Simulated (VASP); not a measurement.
Li4Si, 5 atoms in the cell. Symmetry: Pm-3m, No. 221, cubic system. The conventional cell has a = 4.821 Å, b = 4.821 Å, c = 4.821 Å, α = 90.00°, β = 90.00°, γ = 90.00°. Li (site symmetry 4/mmm) has 2 Si at 2.41 Å within 3.2 Å. Li (site symmetry m-3m) has 12 Li at 3.41 Å and 8 Si at 4.17 Å within 4.5 Å. Within 3.2 Å of Si (site symmetry m-3m) lie 6 Li at 2.41 Å. The cell was generated, and may not be a known phase.

- Program: VASP 6.6.1
- Task: single point
- Functional: PBE
- Potentials or basis: VASP PAW PBE potentials, release 64 (Li_sv, Si)
- Cutoff: 750 eV
- k mesh: 4 × 4 × 4
- Occupations: gaussian, width 0.2 eV
- Spin: no spin polarisation
- Dipole correction: no
- Further INCAR settings: ALGO = Normal; EDIFF = 1e-06; NBANDS = 16

Potentials or basis: VASP PAW PBE potentials, release 64 (Li_sv, Si).

The run is started by

```bash
$ cat potpaw_PBE.64/Li_sv/POTCAR potpaw_PBE.64/Si/POTCAR > POTCAR
$ mpirun -np 1 vasp_std > vasp.out
```

Hardware: 1 thread of Intel(R) Xeon(R) Processor (Emerald Rapids), with other jobs on the host.

Problem. How long does it take, and how much memory?

Solution. Run time: 45 s on 1 thread of Intel(R) Xeon(R) Processor (Emerald Rapids) (shared host), peak memory 0.31 GiB. Counts: scf iterations 14, k points 10.
